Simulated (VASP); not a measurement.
# HfN (Fm-3m) in VASP: single point with PBEsol

Aim: the single point of HfN with PBEsol.

All numbers are computed with VASP 6.6.1; they aren't measurements. Logs are shortened: lines on timing, memory, paths and dates and some standing lists are left out, and cuts for length are marked.

## (1) The cell of the first run

The structure is cubic, space group Fm-3m (No. 225). The conventional cell has a = 4.502 Å, b = 4.502 Å, c = 4.502 Å, α = 90.00°, β = 90.00°, γ = 90.00°. Hf (site symmetry m-3m) has 6 N at 2.25 Å within 3.0 Å. N (site symmetry m-3m) has 6 Hf at 2.25 Å within 3.0 Å.

## (2) Single point, PBEsol

File INCAR:

```
SYSTEM = HfN
PREC     = Accurate       ! precision mode
ENCUT    = 600            ! plane-wave cutoff, eV
EDIFF    = 1E-6           ! SCF threshold, eV
ISMEAR   = 0              ! smearing method
SIGMA    = 0.1            ! smearing width, eV
LREAL    = .False.        ! projectors in reciprocal space
LASPH    = .True.         ! aspherical terms in the spheres
NELM     = 120            ! most SCF steps
ALGO     = Normal         ! electronic algorithm
ISIF     = 2              ! what is computed and relaxed
LWAVE    = .False.        ! write WAVECAR
LCHARG   = .False.        ! write CHGCAR
GGA      = PS             ! functional
NBANDS   = 14             ! bands
GGA_COMPAT= .False.
```

File KPOINTS:

```
regular mesh
0
Gamma
  16 16 16
  0 0 0
```

File POSCAR:

```
HfN
1.0
    0.0000000000      2.2508551727      2.2508551727
    2.2508551727      0.0000000000      2.2508551727
    2.2508551727      2.2508551727      0.0000000000
Hf N
1 1
Direct
    0.0000000000      0.0000000000      0.0000000000
    0.5000000000      0.5000000000      0.5000000000
```

Potentials or basis: VASP PAW PBE potentials, release 64 (Hf_pv, N).

Command:

```console
> cat potpaw_PBE.64/Hf_pv/POTCAR potpaw_PBE.64/N/POTCAR > POTCAR
> mpirun -np 1 vasp_std > vasp.out
```

OUTCAR:

```text
SYSTEM = HfN
   PREC = Accurate
   ENCUT = 600
   EDIFF = 1E-6
   ISMEAR = 0
   LREAL = .False.
   LASPH = .True.
   NELM = 120
   ISIF = 2
   GGA = PS

 ion  position               nearest neighbor table
   1  0.000  0.000  0.000-   2 2.25   2 2.25   2 2.25   2 2.25   2 2.25   2 2.25
   2  0.500  0.500  0.500-   1 2.25   1 2.25   1 2.25   1 2.25   1 2.25   1 2.25

  LATTYP: Found a face centered cubic cell.
 ALAT       =     4.5017103454

  Lattice vectors:

 A1 = (   0.0000000000,   2.2508551727,   2.2508551727)
 A2 = (   2.2508551727,   0.0000000000,   2.2508551727)
 A3 = (   2.2508551727,   2.2508551727,   0.0000000000)

Analysis of symmetry for initial positions (statically):
=====================================================================
 Subroutine PRICEL returns:
 Original cell was already a primitive cell.

 Routine SETGRP: Setting up the symmetry group for a
 face centered cubic supercell.

 Subroutine GETGRP returns: Found 48 space group operations
 (whereof 48 operations were pure point group operations)
 out of a pool of 48 trial point group operations.

The static configuration has the point symmetry O_h .

Analysis of symmetry for dynamics (positions and initial velocities):
=====================================================================
 Subroutine PRICEL returns:
 Original cell was already a primitive cell.

 Routine SETGRP: Setting up the symmetry group for a
 face centered cubic supercell.

 Subroutine GETGRP returns: Found 48 space group operations
 (whereof 48 operations were pure point group operations)
 out of a pool of 48 trial point group operations.

The dynamic configuration has the point symmetry O_h .

 Subroutine INISYM returns: Found 48 space group operations
 (whereof 48 operations are pure point group operations),
 and found     1 'primitive' translations

----------------------------------------------------------------------------------------

                                     Primitive cell

  volume of cell :      22.8072

  direct lattice vectors                    reciprocal lattice vectors
     0.000000000  2.250855173  2.250855173    -0.222137793  0.222137793  0.222137793
     2.250855173  0.000000000  2.250855173     0.222137793 -0.222137793  0.222137793
     2.250855173  2.250855173  0.000000000     0.222137793  0.222137793 -0.222137793

  length of vectors
     3.183189912  3.183189912  3.183189912     0.384753943  0.384753943  0.384753943

  position of ions in fractional coordinates (direct lattice)
     0.000000000  0.000000000  0.000000000
     0.500000000  0.500000000  0.500000000

  ion indices of the primitive-cell ions
   primitive index   ion index
                 1           1
                 2           2

----------------------------------------------------------------------------------------

 KPOINTS: regular mesh

Automatic generation of k-mesh.
 Grid dimensions read from file:
 generate k-points for:   16   16   16

 Generating k-lattice:

  Cartesian coordinates                     Fractional coordinates (reciprocal lattice)
    -0.013883612  0.013883612  0.013883612     0.062500000  0.000000000  0.000000000
     0.013883612 -0.013883612  0.013883612     0.000000000  0.062500000  0.000000000
     0.013883612  0.013883612 -0.013883612     0.000000000  0.000000000  0.062500000

  Length of vectors
     0.024047121  0.024047121  0.024047121

  Shift w.r.t. Gamma in fractional coordinates (k-lattice)
     0.000000000  0.000000000  0.000000000

 Subroutine IBZKPT returns following result:
 ===========================================

 Found    145 irreducible k-points:

 Following reciprocal coordinates:
            Coordinates               Weight
  0.000000  0.000000  0.000000      1.000000
  0.062500  0.000000  0.000000      8.000000
  0.125000  0.000000  0.000000      8.000000
  0.187500  0.000000  0.000000      8.000000
  0.250000  0.000000  0.000000      8.000000
  0.312500  0.000000  0.000000      8.000000
[... 16 lines left out ...]
 -0.125000  0.062500  0.000000     24.000000
 -0.062500  0.062500  0.000000     12.000000
 [... further k-points ...]
   k-points           NKPTS =    145   k-points in BZ     NKDIM =    145   number of bands    NBANDS=     14
   number of dos      NEDOS =    301   number of ions     NIONS =      2
   total plane-waves  NPLWV =  21952
   dimension x,y,z NGX =    28 NGY =   28 NGZ =   28
   dimension x,y,z NGXF=    56 NGYF=   56 NGZF=   56
   ions per type =               1   1
   NGX,Y,Z   is equivalent  to a cutoff of  14.62, 14.62, 14.62 a.u.
   NGXF,Y,Z  is equivalent  to a cutoff of  29.25, 29.25, 29.25 a.u.
 SYSTEM =  HfN
   PREC   = accura    normal or accurate (medium, high low for compatibility)
   ISTART =      0    job   : 0-new  1-cont  2-samecut
   ICHARG =      2    charge: 1-file 2-atom 10-const
   ISPIN  =      1    spin polarized calculation?
   LNONCOLLINEAR =      F non collinear calculations
   LSORBIT =      F    spin-orbit coupling
   LASPH  =      T    aspherical Exc in radial PAW
   ENCUT  =  600.0 eV  44.10 Ry    6.64 a.u.   6.36  6.36  6.36*2*pi/ulx,y,z
   NELM   =    120;   NELMIN=  2; NELMDL= -5     # of ELM steps
   EDIFF  = 0.1E-05   stopping-criterion for ELM
   LREAL  =      F    real-space projection
   EDIFFG = 0.1E-04   stopping-criterion for IOM
   NSW    =      0    number of steps for IOM
   IBRION =     -1    ionic relax: 0-MD 1-quasi-New 2-CG
   NFREE  =      0    steps in history (QN), initial steepest desc. (CG)
   ISIF   =      2    stress and relaxation
   ISYM   =      2    0-nonsym 1-usesym 2-fastsym
   POTIM  = 0.5000    time-step for ionic-motion
   TEBEG  =    0.0;   TEEND  =   0.0 temperature during run
   PSTRESS=    0.0 pullay stress
   NELECT =      15.0000    total number of electrons
   NUPDOWN=      -1.0000    fix difference up-down
   EMIN   =  10.00;   EMAX   =-10.00  energy-range for DOS
   EFERMI =   0.00;   METHOD = LEGACY
   ISMEAR =     0;   SIGMA  =   0.10  broadening in eV -4-tet -1-fermi 0-gaus
   EFERMI_NEDOS =   21; number of points for ismear=-14 and -15
   IALGO  =     38    algorithm
   IMIX   =      4    mixing-type and parameters
     AMIX     =   0.40;   BMIX     =  1.00
     AMIX_MAG =   1.60;   BMIX_MAG =  1.00
  volume/ion in A,a.u.               =      11.40        76.96
  Fermi-wavevector in a.u.,A,eV,Ry     =   1.423686  2.690377 27.577421  2.026883
  Thomas-Fermi vector in A             =   2.544258
   LORBIT       =      0    0 simple, 1 ext, 2 COOP (PROOUT), +10 PAW based schemes
   GGA     = PS    functional components
   LHFCALC =     F    Hartree Fock is set to
   AEXX    =    0.0000 exact exchange contribution
   IVDW    =     0    specifies the selected vdW correction
   LEPSILON=     F    determine dielectric tensor
   LRPA    =     F    only Hartree local field effects (RPA)
 non-spin polarized calculation
 Gauss-broadening in eV      SIGMA  =   0.10
  energy-cutoff  :      600.00
  volume of cell :       22.81
 maximum number of plane-waves:       778
 NGX is ok and might be reduce to    28

 number of electron      15.0000002 magnetization

 Free energy of the ion-electron system (eV)
  ---------------------------------------------------
  ext. energy  EPLUGINS =         0.00000000
  ---------------------------------------------------
  free energy    TOTEN  =       -22.99686831 eV

  energy without entropy =      -22.99391554  energy(sigma->0) =      -22.99539192

 E-fermi :   8.2870     XC(G=0): -12.9507

 val. band max:        8.2745090193   @ k =  -0.4375   0.3125   0.1250
 cond. band min:       8.2877817833   @ k =  -0.1250   0.0625   0.0000
 fundamental gap:      0.0132727640
 Fermi energy:         8.2870048258

 k-point     1 :       0.0000    0.0000    0.0000
  band No.  band energies     occupation
      1     -22.7230      2.00000
      2     -22.7230      2.00000
      3     -22.7230      2.00000
      4      -9.2077      2.00000
      5       5.2995      2.00000
      6       5.2995      2.00000
      7       5.2995      2.00000
      8       7.9175      2.00000
      9       7.9175      2.00000
     10       7.9175      2.00000
     11      10.2116      0.00000
     12      10.2648      0.00000
     13      10.2648      0.00000
     14      17.8597      0.00000

 k-point     2 :       0.0625    0.0000    0.0000
  band No.  band energies     occupation
      1     -22.7657      2.00000
      2     -22.7265      2.00000
      3     -22.7265      2.00000
      4      -9.1136      2.00000
      5       4.8848      2.00000
      6       5.0555      2.00000
      7       5.0555      2.00000
      8       8.0364      1.99961
      9       8.0559      1.99892
     10       8.0559      1.99892
     11      10.5040      0.00000
     12      10.5788      0.00000
     13      10.5788      0.00000
     14      18.1731      0.00000

 k-point     3 :       0.1250    0.0000    0.0000
  band No.  band energies     occupation
      1     -22.8851      2.00000
      2     -22.7365      2.00000
      3     -22.7365      2.00000
      4      -8.8434      2.00000
      5       3.9587      2.00000
      6       4.4931      2.00000
      7       4.4931      2.00000
      8       8.2393      1.49999
      9       8.4180      0.06401
     10       8.4180      0.06401
     11      11.2474      0.00000
     12      11.3934      0.00000
     13      11.3934      0.00000
     14      19.0446      0.00000
[... 324 lines left out ...]
 k-point    23 :      -0.1250    0.0625    0.0000
  band No.  band energies     occupation
      1     -22.9542      2.00000
      2     -22.7726      2.00000
      3     -22.7309      2.00000
      4      -8.6514      2.00000
      5       3.3539      2.00000
      6       4.0130      2.00000
      7       4.4616      2.00000
      8       8.2878      0.99123
      9       8.3899      0.14549
     10       9.1300      0.00000
     11      10.8527      0.00000
     12      12.1655      0.00000
     13      12.3756      0.00000
     14      19.6581      0.00000

 k-point    24 :      -0.0625    0.0625    0.0000
  band No.  band energies     occupation
      1     -22.8248      2.00000
      2     -22.7484      2.00000
      3     -22.7249      2.00000
      4      -8.9628      2.00000
      5       4.2626      2.00000
      6       4.6146      2.00000
      7       4.9353      2.00000
      8       8.0934      1.99383
      9       8.0945      1.99351
     10       8.5473      0.00023
     11      10.4013      0.00000
     12      11.2226      0.00000
     13      11.3287      0.00000
     14      18.6700      0.00000

 [... further k-points ...]

------------------------ aborting loop because EDIFF is reached ----------------------------------------

  FORCE on cell =-STRESS in cart. coord.  units (eV):
  Direction    XX          YY          ZZ          XY          YZ          ZX
  --------------------------------------------------------------------------------------
  -------------------------------------------------------------------------------------
  Total       -0.3307863     -0.3307863     -0.3307863      0.0000000      0.0000000      0.0000000
  in kB      -23.2372882    -23.2372882    -23.2372882      0.0000000      0.0000000      0.0000000
  external PRESSURE =     -23.2372882 kB  Pullay stress =       0.0000000 kB

 VOLUME and BASIS-vectors are now :
 -----------------------------------------------------------------------------
  energy-cutoff  :      600.00
  volume of cell :       22.81
      direct lattice vectors                 reciprocal lattice vectors
     0.000000000  2.250855173  2.250855173    -0.222137793  0.222137793  0.222137793
     2.250855173  0.000000000  2.250855173     0.222137793 -0.222137793  0.222137793
     2.250855173  2.250855173  0.000000000     0.222137793  0.222137793 -0.222137793

 POSITION                                       TOTAL-FORCE (eV/Angst)
 -----------------------------------------------------------------------------------
      0.00000      0.00000      0.00000         0.000000      0.000000      0.000000
      2.25086      2.25086      2.25086         0.000000      0.000000     -0.000000
 -----------------------------------------------------------------------------------
    total drift:                                0.000000      0.000000      0.000000

  FREE ENERGIE OF THE ION-ELECTRON SYSTEM (eV)
  ---------------------------------------------------
  free  energy   TOTEN  =       -22.9968683095 eV

  energy  without entropy=      -22.9939155384  energy(sigma->0) =      -22.99539192
```

It took 66 s on 1 thread of Intel Xeon 8481C, shared host; peak memory 0.21 GiB.

Results:

```
Free energy            : -22.9969 eV
Pressure               : -2.3 GPa
Band gap on the k mesh : zero (an odd number of electrons rules out a gap without spin polarisation)
```

Levels at points of the mesh, in eV from the Fermi level:
```
           k point  band 6  band 7  band 8  band 9  band 10  band 11
(0.00, 0.00, 0.00)   -2.99   -2.99   -0.37   -0.37    -0.37     1.92
(0.50, 0.00, 0.00)   -6.22   -6.22    3.35    3.78     3.78     4.47
(0.50, 0.50, 0.00)   -3.88   -3.65   -3.65    4.16     5.64     5.64
```

Caveat: the PAW data sets were made with another functional, which shifts forces and pressure a little; spin-orbit coupling is left out, which moves the levels of the heavy elements; an odd number of electrons without spin polarisation forces a metal; a magnetic or distorted state may lie lower.
